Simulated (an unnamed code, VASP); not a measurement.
**One calculation of BaTe, two programs**

File INCAR:

```
SYSTEM = BaTe
PREC = Accurate
ENCUT = 500
EDIFF = 1E-6
ISMEAR = 0
SIGMA = 0.01
LREAL = .FALSE.
LASPH = .TRUE.
NELM = 120
ALGO = Normal
ISIF = 2
LWAVE = .FALSE.
LCHARG = .TRUE.
LELF = .TRUE.
LVHAR = .TRUE.
NBANDS = 24
GGA_COMPAT = .FALSE.
```

The input KPOINTS:

```
regular mesh
0
G
  6 6 4
  0 0 0
```

Contents of POSCAR:

```
BaTe
1.0
    5.9738370715      0.0000000000      0.0000000000
   -2.9869185357      5.1734946620      0.0000000000
    0.0000000000      0.0000000000      7.0021674675
Ba Te
2 2
Direct
    0.3333333333      0.6666666667      0.2500000000
    0.6666666667      0.3333333333      0.7500000000
    0.6666666667      0.3333333333      0.2500000000
    0.3333333333      0.6666666667      0.7500000000
```

Input for the unnamed code:

```yaml
crystal:
  lattice:
    - [5.9738370715, 0.0, 0.0]
    - [-2.9869185357, 5.173494662, 0.0]
    - [0.0, 0.0, 7.0021674675]
  atoms:
    - { symbol: Ba, position: [0.3333333333, 0.6666666667, 0.25] }
    - { symbol: Ba, position: [0.6666666667, 0.3333333333, 0.75] }
    - { symbol: Te, position: [0.6666666667, 0.3333333333, 0.25] }
    - { symbol: Te, position: [0.3333333333, 0.6666666667, 0.75] }
kpoints:
  mp_grid: { grid: [6, 6, 4] }
  band_path:
    path:
      - [0.0, 0.0, 0.0]
      - [0.5, 0.0, 0.0]
      - [0.3333333333, 0.3333333333, 0.0]
      - [0.0, 0.0, 0.5]
      - [0.5, 0.0, 0.5]
      - [0.3333333333, 0.3333333333, 0.5]
    npoints: 1
hamiltonian:
  xc: lda
scf:
  occupations: { method: fixed }
  n_extra_bands: 5
output:
  forces: true
  stress: true
  eigenvalues: true
```

Alike in both runs: task single point; functional LDA; k mesh 6 × 6 × 4; no spin polarisation.

|  | VASP | unnamed code |
| --- | --- | --- |
| version | VASP 6.6.1 | unnamed code |
| potentials or method | VASP PAW LDA potentials, release 64 (Ba_sv, Te) | plane waves, PAW |
| plane-wave cutoff (eV) | 500 | 420 |
| occupations | gaussian, width 0.01 eV | fixed |
| valence electrons in the cell | 32 | 52 |

|  | VASP | unnamed code | unnamed code less VASP |
| --- | --- | --- | --- |
| gap on the k mesh at the Fermi level (eV) | 1.75 | 1.83 | +0.082 |
| pressure (GPa) | -1.6 | -1.8 | -0.26 |
| traceless stress, the component that is largest in VASP (GPa) | -0.23 | -0.28 | -0.057 |

LDA's correlation is that of Perdew and Zunger in VASP and of Perdew and Wang (1992) in the unnamed code. VASP's potentials hold 32 valence electrons a cell and the unnamed code's 52, so a difference there can come from the potentials and not from the codes.

Neither program's run includes spin-orbit coupling.
